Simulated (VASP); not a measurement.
# N (Fd-3m) in VASP: notebook, part 3 of 3

VASP 6.6.1. Earlier steps stand in the parts before.

## 5. Electric field gradients, PBE (9.39 Å³/atom)

This run uses another cell than the first one, of 9.39 Å³/atom.

INCAR

```
PREC = Accurate
ENCUT = 520
EDIFF = 1E-8
ISMEAR = -1
SIGMA = 0.08
LREAL = False
LASPH = True
NELM = 80
ALGO = Normal
ISIF = 2
LWAVE = False
LCHARG = False
GGA = PE
LEFG = True
NBANDS = 12
```

KPOINTS

```
regular mesh
0
Gamma
  13 13 13
```

POSCAR

```
N
1.0
    0.0000000000      2.1093586386      2.1093586386
    2.1093586386      0.0000000000      2.1093586386
    2.1093586386      2.1093586386      0.0000000000
N
2
Direct
    0.0000000000      0.0000000000      0.0000000000
    0.2500000000      0.2500000000      0.2500000000
```

Potentials or basis: VASP PAW PBE potentials, release 64 (N).

Launch:

```bash
$ cat potpaw_PBE.64/N/POTCAR > POTCAR
$ mpirun -np 1 vasp_std > vasp.out
```

OUTCAR:

```text
PREC = Accurate
   ENCUT = 520
   EDIFF = 1E-8
   ISMEAR = -1
   LREAL = False
   LASPH = True
   NELM = 80
   ISIF = 2
   GGA = PE

 ion  position               nearest neighbor table
   1  0.000  0.000  0.000-
   2  0.250  0.250  0.250-

  LATTYP: Found a face centered cubic cell.
 ALAT       =     4.2187172772

  Lattice vectors:

 A1 = (   0.0000000000,   2.1093586386,   2.1093586386)
 A2 = (   2.1093586386,   0.0000000000,   2.1093586386)
 A3 = (   2.1093586386,   2.1093586386,   0.0000000000)

Analysis of symmetry for initial positions (statically):
=====================================================================
 Subroutine PRICEL returns:
 Original cell was already a primitive cell.

 Routine SETGRP: Setting up the symmetry group for a
 face centered cubic supercell.

 Subroutine GETGRP returns: Found 48 space group operations
 (whereof 24 operations were pure point group operations)
 out of a pool of 48 trial point group operations.

The static configuration has the point symmetry T_d .
 The point group associated with its full space group is O_h .

Analysis of symmetry for dynamics (positions and initial velocities):
=====================================================================
 Subroutine PRICEL returns:
 Original cell was already a primitive cell.

 Routine SETGRP: Setting up the symmetry group for a
 face centered cubic supercell.

 Subroutine GETGRP returns: Found 48 space group operations
 (whereof 24 operations were pure point group operations)
 out of a pool of 48 trial point group operations.

The dynamic configuration has the point symmetry T_d .
 The point group associated with its full space group is O_h .

 Subroutine INISYM returns: Found 48 space group operations
 (whereof 24 operations are pure point group operations),
 and found     1 'primitive' translations

----------------------------------------------------------------------------------------

                                     Primitive cell

  volume of cell :      18.7707

  direct lattice vectors                    reciprocal lattice vectors
     0.000000000  2.109358639  2.109358639    -0.237038876  0.237038876  0.237038876
     2.109358639  0.000000000  2.109358639     0.237038876 -0.237038876  0.237038876
     2.109358639  2.109358639  0.000000000     0.237038876  0.237038876 -0.237038876

  length of vectors
     2.983083595  2.983083595  2.983083595     0.410563376  0.410563376  0.410563376

  position of ions in fractional coordinates (direct lattice)
     0.000000000  0.000000000  0.000000000
     0.250000000  0.250000000  0.250000000

  ion indices of the primitive-cell ions
   primitive index   ion index
                 1           1
                 2           2

----------------------------------------------------------------------------------------

 KPOINTS: regular mesh

Automatic generation of k-mesh.
 Grid dimensions read from file:
 generate k-points for:   13   13   13

 Generating k-lattice:
[... 79 lines left out ...]
   IALGO  =     38    algorithm
   IMIX   =      4    mixing-type and parameters
     AMIX     =   0.40;   BMIX     =  1.00
     AMIX_MAG =   1.60;   BMIX_MAG =  1.00
  volume/ion in A,a.u.               =       9.39        63.34
  Fermi-wavevector in a.u.,A,eV,Ry     =   1.327133  2.507917 23.963692  1.761282
  Thomas-Fermi vector in A             =   2.456468
   LORBIT       =      0    0 simple, 1 ext, 2 COOP (PROOUT), +10 PAW based schemes
   GGA     = PE    functional components
   LHFCALC =     F    Hartree Fock is set to
   AEXX    =    0.0000 exact exchange contribution
   IVDW    =     0    specifies the selected vdW correction
   LEPSILON=     F    determine dielectric tensor
   LRPA    =     F    only Hartree local field effects (RPA)
 non-spin polarized calculation
  energy-cutoff  :      520.00
  volume of cell :       18.77
 maximum number of plane-waves:       531
 NGX is ok and might be reduce to    24
   NGX = 11   NGY = 11   NGZ = 11

 number of electron      10.0000000 magnetization

 Free energy of the ion-electron system (eV)
  ---------------------------------------------------
  ext. energy  EPLUGINS =         0.00000000
  ---------------------------------------------------
  free energy    TOTEN  =       -10.41248719 eV

  energy without entropy =      -10.40034702  energy(sigma->0) =      -10.40641711

 E-fermi :   4.0018     XC(G=0): -10.8560

 val. band max:        3.9673040204   @ k =  -0.2308   0.3846   0.1538
 cond. band min:       4.0075928070   @ k =  -0.4615   0.3846   0.1538
 fundamental gap:      0.0402887866
 Fermi energy:         4.0017684699

 k-point     1 :       0.0000    0.0000    0.0000
  band No.  band energies     occupation
      1     -16.1586      2.00000
      2      -2.2123      2.00000
      3       0.5442      2.00000
      4       0.5442      2.00000
      5       0.5442      2.00000
      6       4.5735      0.00157
      7       4.5735      0.00157
      8       4.5735      0.00157
      9      14.7898      0.00000
     10      26.1322      0.00000
     11      26.1323      0.00000
     12      26.3855      0.00000
[... 331 lines left out ...]
 k-point    24 :       0.4615    0.1538    0.0000
  band No.  band energies     occupation
      1     -13.4881      2.00000
      2      -8.6384      2.00000
      3      -2.2332      2.00000
      4      -1.2851      2.00000
      5       2.3924      2.00000
      6       5.7377      0.00000
      7       6.9152      0.00000
      8       8.0648      0.00000
      9      17.1184      0.00000
     10      18.7001      0.00000
     11      24.0726      0.00000
     12      24.6901      0.00000

 [... further k-points ...]

------------------------ aborting loop because EDIFF is reached ----------------------------------------

  FORCE on cell =-STRESS in cart. coord.  units (eV):
  Direction    XX          YY          ZZ          XY          YZ          ZX
  --------------------------------------------------------------------------------------
  -------------------------------------------------------------------------------------
  Total       -0.4307297     -0.4307297     -0.4307297     -0.0000000     -0.0000000     -0.0000000
  in kB      -36.7649663    -36.7649663    -36.7649663     -0.0000000     -0.0000000     -0.0000000
  external PRESSURE =     -36.7649663 kB  Pullay stress =       0.0000000 kB

 VOLUME and BASIS-vectors are now :
 -----------------------------------------------------------------------------
  energy-cutoff  :      520.00
  volume of cell :       18.77
      direct lattice vectors                 reciprocal lattice vectors
     0.000000000  2.109358639  2.109358639    -0.237038876  0.237038876  0.237038876
     2.109358639  0.000000000  2.109358639     0.237038876 -0.237038876  0.237038876
     2.109358639  2.109358639  0.000000000     0.237038876  0.237038876 -0.237038876

 POSITION                                       TOTAL-FORCE (eV/Angst)
 -----------------------------------------------------------------------------------
      0.00000      0.00000      0.00000        -0.000000     -0.000000      0.000000
      1.05468      1.05468      1.05468         0.000000      0.000000     -0.000000
 -----------------------------------------------------------------------------------
    total drift:                               -0.000000      0.000000      0.000000

  FREE ENERGIE OF THE ION-ELECTRON SYSTEM (eV)
  ---------------------------------------------------
  free  energy   TOTEN  =       -10.4124871898 eV

  energy  without entropy=      -10.4003470242  energy(sigma->0) =      -10.40641711

 Electric field gradients (V/A^2)
---------------------------------------------------------------------
 ion       V_xx      V_yy      V_zz      V_xy      V_xz      V_yz
---------------------------------------------------------------------
   1      -0.000    -0.000    -0.000    -0.000    -0.000    -0.000
   2      -0.000    -0.000    -0.000    -0.000    -0.000    -0.000
---------------------------------------------------------------------

 Electric field gradients after diagonalization (V/A^2)
 (convention: |V_zz| > |V_xx| > |V_yy|)
----------------------------------------------------------------------
 ion       V_xx      V_yy      V_zz     asymmetry (V_yy - V_xx)/ V_zz
----------------------------------------------------------------------
   1       0.000     0.000    -0.001       0.000
   2       0.000     0.000    -0.001       0.000
----------------------------------------------------------------------

           NMR quadrupolar parameters

 Cq : quadrupolar parameter    Cq=e*Q*V_zz/h
 eta: asymmetry parameters     (V_yy - V_xx)/ V_zz
 Q  : nuclear electric quadrupole moment in mb (millibarn)
----------------------------------------------------------------------
 ion       Cq(MHz)       eta       Q (mb)
----------------------------------------------------------------------
   1      -0.000       0.000       1.000
   2      -0.000       0.000       1.000
----------------------------------------------------------------------
```

OSZICAR:

```text
N       E                     dE             d eps       ncg     rms          rms(c)
DAV:   1     0.209444660695E+02    0.20944E+02   -0.54343E+03  2020   0.795E+02
DAV:   2    -0.948272701679E+01   -0.30427E+02   -0.28895E+02  2656   0.162E+02
DAV:   3    -0.104280403734E+02   -0.94531E+00   -0.93518E+00  2252   0.247E+01
DAV:   4    -0.104306921612E+02   -0.26518E-02   -0.26516E-02  2172   0.152E+00
DAV:   5    -0.104306978854E+02   -0.57241E-05   -0.57240E-05  2316   0.700E-02    0.251E+00
DAV:   6    -0.104172924541E+02    0.13405E-01   -0.59782E-03  2148   0.625E-01    0.152E+00
DAV:   7    -0.104123815580E+02    0.49109E-02   -0.82963E-03  2184   0.734E-01    0.133E-01
DAV:   8    -0.104124555764E+02   -0.74018E-04   -0.33091E-04  2084   0.166E-01    0.240E-02
DAV:   9    -0.104124837512E+02   -0.28175E-04   -0.17751E-05  2136   0.381E-02    0.100E-02
DAV:  10    -0.104124869442E+02   -0.31931E-05   -0.60229E-06  2124   0.185E-02    0.171E-03
DAV:  11    -0.104124871178E+02   -0.17360E-06   -0.10146E-07  2240   0.294E-03    0.592E-04
DAV:  12    -0.104124871845E+02   -0.66692E-07   -0.19693E-08  2088   0.123E-03    0.342E-05
DAV:  13    -0.104124871898E+02   -0.53234E-08   -0.19381E-10  1096   0.126E-04
   1 F= -.10412487E+02 E0= -.10406417E+02  d E =-.121402E-01
```

Run time: 20 s. Hardware: 1 thread of Intel Xeon Platinum 8375C at 2.90GHz (Ice Lake), shared host; peak memory 0.13 GiB.

What came out:

- Free energy: -10.4125 eV
- Pressure: -3.7 GPa
- Band gap on the k mesh: zero (bands 5 and 6 overlap by 1.23 eV)
- Largest electric field gradient by atom: under 0.05 V/Å² on every atom

Levels at points of the mesh, in eV from the Fermi level:
```tsv
k point	band 3	band 4	band 5	band 6	band 7	band 8
(0.00, 0.00, 0.00)	-3.46	-3.46	-3.46	0.57	0.57	0.57
```

Caveat: the cell stands under tension.

## 6. The runs side by side

| cell | gap on the mesh (eV) | pressure (GPa) |
| --- | --- | --- |
| a = 2.908 Å, angles 60.0°, 2 atoms | none | 8.7 |
| a = 2.934 Å, angles 60.0°, 2 atoms | none | 4.1 |
| a = 2.959 Å, angles 60.0°, 2 atoms | none | 0.0 |
| a = 2.983 Å, angles 60.0°, 2 atoms | none | -3.7 |

Alike in all rows: task electric field gradients; level PBE; potentials or basis VASP PAW PBE potentials, release 64 (N); no spin polarisation; k mesh 13 × 13 × 13; cutoff (eV) 520; smearing fermi-dirac 0.08 eV.

Caveats: the cell stands under pressure (at least some runs); the cell stands under tension (at least some runs).

Total energies depend on the potentials used, so only differences within one code and one set of settings carry meaning.

The gap in the log of VASP goes by the Fermi energy; the results here count the filled bands.